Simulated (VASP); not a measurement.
# H (P1) in VASP: single point with PBE

Aim: the single point of H with PBE.

All numbers are computed with VASP 6.6.1; they aren't measurements. Logs are shortened: lines on timing, memory, paths and dates and some standing lists are left out, and cuts for length are marked.

### 1 The cell of the first run

The typed cell holds 27 atoms: a = 9.000 Å, b = 9.000 Å, c = 9.000 Å, α = 90.00°, β = 90.00°, γ = 90.00°.

### 2 Single point, PBE, collinear spin

INCAR reads:

```
SYSTEM = H
PREC = Accurate ; ENCUT = 500
EDIFF = 1E-6 ; ISMEAR = 0
SIGMA = 0.05 ; LREAL = .FALSE.
LASPH = .TRUE. ; NELM = 200
ALGO = Normal ; ISIF = 2
LWAVE = .FALSE. ; LCHARG = .FALSE.
ISPIN = 2 ; MAGMOM = -0.9 0.9 0.9 0.9 0.9 -0.9 0.9 -0.9 0.9 0.9 0.9 -0.9 0.9 -0.9 0.9 -0.9 0.9 0.9 0.9 -0.9 0.9 -0.9 0.9 0.9 0.9 0.9 -0.9
LORBIT = 11 ; GGA = PE
NBANDS = 36 ; GGA_COMPAT = .FALSE.
```

KPOINTS reads:

```
Automatic mesh
0
G
  1 1 1
  0 0 0
```

POSCAR reads:

```
H
1.0
    9.0000000000      0.0000000000      0.0000000000
    0.0000000000      9.0000000000      0.0000000000
    0.0000000000      0.0000000000      9.0000000000
H
27
Direct
    0.9996370000      0.9992020000      0.9971640000
    0.9974090000      0.0012190000      0.3312590000
    0.9986950000      0.9985920000      0.6657260000
    0.9998330000      0.3322250000      0.9975270000
    0.9996110000      0.3352450000      0.3331450000
    0.9978420000      0.3384910000      0.6653290000
    0.0004610000      0.6659240000      0.0014700000
    0.0007510000      0.6646580000      0.3357270000
    0.0011950000      0.6643890000      0.6649930000
    0.3313310000      0.0023900000      0.0005190000
    0.3338090000      0.0020220000      0.3362500000
    0.3334940000      0.0006370000      0.6662640000
    0.3329510000      0.3331230000      0.9992960000
    0.3342780000      0.3354000000      0.3308540000
    0.3344500000      0.3324840000      0.6660640000
    0.3302910000      0.6622230000      0.9997010000
    0.3321800000      0.6655140000      0.3328630000
    0.3310910000      0.6673050000      0.6693660000
    0.6687510000      0.0006520000      0.9998660000
    0.6666170000      0.9994890000      0.3326430000
    0.6655900000      0.9985240000      0.6741820000
    0.6680740000      0.3344060000      0.0004580000
    0.6651680000      0.3332790000      0.3311070000
    0.6662360000      0.3311120000      0.6655080000
    0.6662880000      0.6679920000      0.9992770000
    0.6646770000      0.6622530000      0.3327610000
    0.6682760000      0.6667530000      0.6660520000
```

Potentials or basis: VASP PAW PBE potentials, release 64 (H).

Run with:

```bash
$ cat potpaw_PBE.64/H/POTCAR > POTCAR
$ mpirun -np 1 vasp_gam > vasp.out
```

OUTCAR:

```text
SYSTEM = H
   PREC = Accurate
   ENCUT = 500
   EDIFF = 1E-6
   ISMEAR = 0
   LREAL = .FALSE.
   LASPH = .TRUE.
   NELM = 200
   ISIF = 2
   ISPIN = 2
   LORBIT = 11
   GGA = PE

 ion  position               nearest neighbor table
   1  1.000  0.999  0.997-
   2  0.997  0.001  0.331-
   3  0.999  0.999  0.666-
   4  1.000  0.332  0.998-
   5  1.000  0.335  0.333-
   6  0.998  0.338  0.665-
[... 19 lines left out ...]
  26  0.665  0.662  0.333-
  27  0.668  0.667  0.666-

  LATTYP: Found a simple cubic cell.
 ALAT       =     9.0000000000

  Lattice vectors:

 A1 = (   9.0000000000,   0.0000000000,   0.0000000000)
 A2 = (   0.0000000000,   9.0000000000,   0.0000000000)
 A3 = (   0.0000000000,   0.0000000000,   9.0000000000)

Analysis of symmetry for initial positions (statically):
=====================================================================
 Subroutine PRICEL returns:
 Original cell was already a primitive cell.

 Routine SETGRP: Setting up the symmetry group for a
 simple cubic supercell.

 Subroutine GETGRP returns: Found  1 space group operations
 (whereof  1 operations were pure point group operations)
 out of a pool of 48 trial point group operations.

The static configuration has the point symmetry C_1 .

Analysis of symmetry for dynamics (positions and initial velocities):
=====================================================================
 Subroutine PRICEL returns:
 Original cell was already a primitive cell.

 Routine SETGRP: Setting up the symmetry group for a
 simple cubic supercell.

 Subroutine GETGRP returns: Found  1 space group operations
 (whereof  1 operations were pure point group operations)
 out of a pool of 48 trial point group operations.

The dynamic configuration has the point symmetry C_1 .

Analysis of structural, dynamic, and magnetic symmetry:
=====================================================================
 Subroutine PRICEL returns:
 Original cell was already a primitive cell.

 Routine SETGRP: Setting up the symmetry group for a
 simple cubic supercell.

 Subroutine GETGRP returns: Found  1 space group operations
 (whereof  1 operations were pure point group operations)
 out of a pool of 48 trial point group operations.

The overall configuration has the point symmetry C_1 .

 Subroutine INISYM returns: Found  1 space group operations
 (whereof  1 operations are pure point group operations),
 and found     1 'primitive' translations

----------------------------------------------------------------------------------------

                                     Primitive cell

  volume of cell :     729.0000

  direct lattice vectors                    reciprocal lattice vectors
     9.000000000  0.000000000  0.000000000     0.111111111  0.000000000  0.000000000
     0.000000000  9.000000000  0.000000000     0.000000000  0.111111111  0.000000000
     0.000000000  0.000000000  9.000000000     0.000000000  0.000000000  0.111111111

  length of vectors
     9.000000000  9.000000000  9.000000000     0.111111111  0.111111111  0.111111111

  position of ions in fractional coordinates (direct lattice)
     0.999637000  0.999202000  0.997164000
     0.997409000  0.001219000  0.331259000
     0.998695000  0.998592000  0.665726000
     0.999833000  0.332225000  0.997527000
     0.999611000  0.335245000  0.333145000
     0.997842000  0.338491000  0.665329000
[... 19 lines left out ...]
     0.664677000  0.662253000  0.332761000
     0.668276000  0.666753000  0.666052000

  ion indices of the primitive-cell ions
   primitive index   ion index
                 1           1
                 2           2
                 3           3
                 4           4
                 5           5
                 6           6
[... 19 lines left out ...]
                26          26
                27          27

----------------------------------------------------------------------------------------

 KPOINTS: Automatic mesh

Automatic generation of k-mesh.
 Grid dimensions read from file:
 generate k-points for:    1    1    1

 Generating k-lattice:

  Cartesian coordinates                     Fractional coordinates (reciprocal lattice)
     0.111111111  0.000000000  0.000000000     1.000000000  0.000000000  0.000000000
     0.000000000  0.111111111  0.000000000     0.000000000  1.000000000  0.000000000
     0.000000000  0.000000000  0.111111111     0.000000000  0.000000000  1.000000000

  Length of vectors
     0.111111111  0.111111111  0.111111111

  Shift w.r.t. Gamma in fractional coordinates (k-lattice)
     0.000000000  0.000000000  0.000000000

 Subroutine IBZKPT returns following result:
 ===========================================

 Found      1 irreducible k-points:

 Following reciprocal coordinates:
            Coordinates               Weight
  0.000000  0.000000  0.000000      1.000000
   k-points           NKPTS =      1   k-points in BZ     NKDIM =      1   number of bands    NBANDS=     36
   number of dos      NEDOS =    301   number of ions     NIONS =     27
   total plane-waves  NPLWV = 343000
   dimension x,y,z NGX =    70 NGY =   70 NGZ =   70
   dimension x,y,z NGXF=   140 NGYF=  140 NGZF=  140
   ions per type =              27
   NGX,Y,Z   is equivalent  to a cutoff of  12.93, 12.93, 12.93 a.u.
   NGXF,Y,Z  is equivalent  to a cutoff of  25.86, 25.86, 25.86 a.u.
 SYSTEM =  H
   PREC   = accura    normal or accurate (medium, high low for compatibility)
   ISTART =      0    job   : 0-new  1-cont  2-samecut
   ICHARG =      2    charge: 1-file 2-atom 10-const
   ISPIN  =      2    spin polarized calculation?
   LNONCOLLINEAR =      F non collinear calculations
   LSORBIT =      F    spin-orbit coupling
   LASPH  =      T    aspherical Exc in radial PAW
   ENCUT  =  500.0 eV  36.75 Ry    6.06 a.u.  16.41 16.41 16.41*2*pi/ulx,y,z
   NELM   =    200;   NELMIN=  2; NELMDL= -5     # of ELM steps
   EDIFF  = 0.1E-05   stopping-criterion for ELM
   LREAL  =      F    real-space projection
   EDIFFG = 0.1E-04   stopping-criterion for IOM
   NSW    =      0    number of steps for IOM
   IBRION =     -1    ionic relax: 0-MD 1-quasi-New 2-CG
   NFREE  =      0    steps in history (QN), initial steepest desc. (CG)
   ISIF   =      2    stress and relaxation
   ISYM   =      2    0-nonsym 1-usesym 2-fastsym
   POTIM  = 0.5000    time-step for ionic-motion
   TEBEG  =    0.0;   TEEND  =   0.0 temperature during run
   PSTRESS=    0.0 pullay stress
   NELECT =      27.0000    total number of electrons
   NUPDOWN=      -1.0000    fix difference up-down
   EMIN   =  10.00;   EMAX   =-10.00  energy-range for DOS
   EFERMI =   0.00;   METHOD = LEGACY
   ISMEAR =     0;   SIGMA  =   0.05  broadening in eV -4-tet -1-fermi 0-gaus
   EFERMI_NEDOS =   21; number of points for ismear=-14 and -15
   IALGO  =     38    algorithm
   IMIX   =      4    mixing-type and parameters
     AMIX     =   0.40;   BMIX     =  1.00
     AMIX_MAG =   1.60;   BMIX_MAG =  1.00
  volume/ion in A,a.u.               =      27.00       182.20
  Fermi-wavevector in a.u.,A,eV,Ry     =   0.545700  1.031223  4.051651  0.297788
  Thomas-Fermi vector in A             =   1.575182
   LORBIT       =     11    0 simple, 1 ext, 2 COOP (PROOUT), +10 PAW based schemes
   GGA     = PE    functional components
   LHFCALC =     F    Hartree Fock is set to
   AEXX    =    0.0000 exact exchange contribution
   IVDW    =     0    specifies the selected vdW correction
   LEPSILON=     F    determine dielectric tensor
   LRPA    =     F    only Hartree local field effects (RPA)
 spin polarized calculation
 Gauss-broadening in eV      SIGMA  =   0.05
  energy-cutoff  :      500.00
  volume of cell :      729.00
 maximum number of plane-waves:      9307
 NGX is ok and might be reduce to    70

 number of electron      27.0000001 magnetization       8.9999855

 Free energy of the ion-electron system (eV)
  ---------------------------------------------------
  ext. energy  EPLUGINS =         0.00000000
  ---------------------------------------------------
  free energy    TOTEN  =       -30.75987937 eV

  energy without entropy =      -30.75987937  energy(sigma->0) =      -30.75987937

 E-fermi :  -5.6591     XC(G=0):  -3.8170

 val. band max:       -5.9199163214   @ k =   0.0000   0.0000   0.0000
 cond. band min:      -1.7426542329   @ k =   0.0000   0.0000   0.0000
 fundamental gap:      4.1772620885
 Fermi energy:        -5.6590504927

 spin component 1

 k-point     1 :       0.0000    0.0000    0.0000
  band No.  band energies     occupation
      1      -7.8804      1.00000
      2      -7.1765      1.00000
      3      -7.1726      1.00000
      4      -7.1629      1.00000
      5      -7.1586      1.00000
      6      -7.1534      1.00000
[... 17 lines left out ...]
     24      -1.0936      0.00000
     25      -1.0852      0.00000
 Fermi energy:        -5.6590504927

 spin component 2

 k-point     1 :       0.0000    0.0000    0.0000
  band No.  band energies     occupation
      1      -7.2268      1.00000
      2      -6.8439      1.00000
      3      -6.8248      1.00000
      4      -6.8193      1.00000
      5      -6.8154      1.00000
      6      -6.8086      1.00000
[... 17 lines left out ...]
     24       0.0173      0.00000
     25       0.0524      0.00000
 [bands above 25 left out]

------------------------ aborting loop because EDIFF is reached ----------------------------------------

  FORCE on cell =-STRESS in cart. coord.  units (eV):
  Direction    XX          YY          ZZ          XY          YZ          ZX
  --------------------------------------------------------------------------------------
  -------------------------------------------------------------------------------------
  Total       -1.7750267     -1.7496956     -1.7940587     -0.0476733     -0.0456757     -0.0407973
  in kB       -3.9011078     -3.8454356     -3.9429358     -0.1047751     -0.1003849     -0.0896632
  external PRESSURE =      -3.8964931 kB  Pullay stress =       0.0000000 kB

 VOLUME and BASIS-vectors are now :
 -----------------------------------------------------------------------------
  energy-cutoff  :      500.00
  volume of cell :      729.00
      direct lattice vectors                 reciprocal lattice vectors
     9.000000000  0.000000000  0.000000000     0.111111111  0.000000000  0.000000000
     0.000000000  9.000000000  0.000000000     0.000000000  0.111111111  0.000000000
     0.000000000  0.000000000  9.000000000     0.000000000  0.000000000  0.111111111

 POSITION                                       TOTAL-FORCE (eV/Angst)
 -----------------------------------------------------------------------------------
      8.99673      8.99282      8.97448        -0.001366      0.001317     -0.002356
      8.97668      0.01097      2.98133        -0.097426     -0.093355     -0.093134
      8.98825      8.98733      5.99153         0.095605      0.087532      0.094808
      8.99850      2.99003      8.97774        -0.100045     -0.094283     -0.095968
      8.99650      3.01721      2.99831         0.094108      0.103999      0.096154
      8.98058      3.04642      5.98796        -0.006409      0.016201      0.001270
[... 19 lines left out ...]
      5.98209      5.96028      2.99485         0.095703      0.096806      0.097337
      6.01448      6.00078      5.99447         0.003970      0.004688      0.001519
 -----------------------------------------------------------------------------------
    total drift:                               -0.000086      0.000993      0.000148

  FREE ENERGIE OF THE ION-ELECTRON SYSTEM (eV)
  ---------------------------------------------------
  free  energy   TOTEN  =       -30.7598793717 eV

  energy  without entropy=      -30.7598793717  energy(sigma->0) =      -30.75987937

 total charge

# of ion       s       p       d       tot
------------------------------------------
    1        0.371   0.000   0.000   0.371
    2        0.379   0.000   0.000   0.379
    3        0.379   0.000   0.000   0.379
    4        0.379   0.000   0.000   0.379
    5        0.379   0.000   0.000   0.379
    6        0.371   0.000   0.000   0.371
[... 19 lines left out ...]
   26        0.379   0.000   0.000   0.379
   27        0.371   0.000   0.000   0.371
--------------------------------------------------
tot         10.158   0.003   0.000  10.161

 magnetization (x)

# of ion       s       p       d       tot
------------------------------------------
    1       -0.368   0.000   0.000  -0.368
    2        0.377   0.000   0.000   0.377
    3        0.377   0.000   0.000   0.377
    4        0.377   0.000   0.000   0.377
    5        0.377   0.000   0.000   0.377
    6       -0.367   0.000   0.000  -0.367
[... 19 lines left out ...]
   26        0.377   0.000   0.000   0.377
   27       -0.367   0.000   0.000  -0.367
--------------------------------------------------
tot          3.483   0.001   0.000   3.485
```

Wall time 21 min (1 thread of Intel Xeon 8481C, shared host); peak memory 0.95 GiB.

What came out:

| Property | Result |
| --- | --- |
| Free energy | -30.7599 eV |
| Pressure | -0.4 GPa |
| Largest force | 0.179 eV/Å |
| Net moment | 9.00 μB per cell |
| Site moments | H -0.37, +0.38 (each value once) μB |
| Valence electrons inside the program's atomic spheres | H 0.37, 0.38 (each value once) |

Forces in eV/Å, atoms in the order of the input:
```
H   -0.001  0.001 -0.002
H   -0.097 -0.093 -0.093
H    0.096  0.088  0.095
H   -0.100 -0.094 -0.096
H    0.094  0.104  0.096
H   -0.006  0.016  0.001
H    0.102  0.093  0.093
H    0.006 -0.008  0.005
H   -0.102 -0.107 -0.101
H   -0.093 -0.093 -0.094
H    0.095  0.093  0.100
H    0.004  0.000 -0.004
H    0.095  0.108  0.100
H    0.006  0.004 -0.005
H   -0.094 -0.096 -0.095
H   -0.008 -0.012 -0.004
H   -0.101 -0.098 -0.094
H    0.096  0.095  0.098
H    0.095  0.098  0.108
H    0.003  0.005 -0.011
H   -0.099 -0.100 -0.097
H    0.004 -0.001  0.005
H   -0.099 -0.102 -0.100
H    0.101  0.096  0.092
H   -0.093 -0.097 -0.097
H    0.096  0.097  0.097
H    0.004  0.005  0.002
```

Caveat: the k points lie up to 0.70 Å⁻¹ apart; the nearest neighbours stand farther apart than a usual bond.
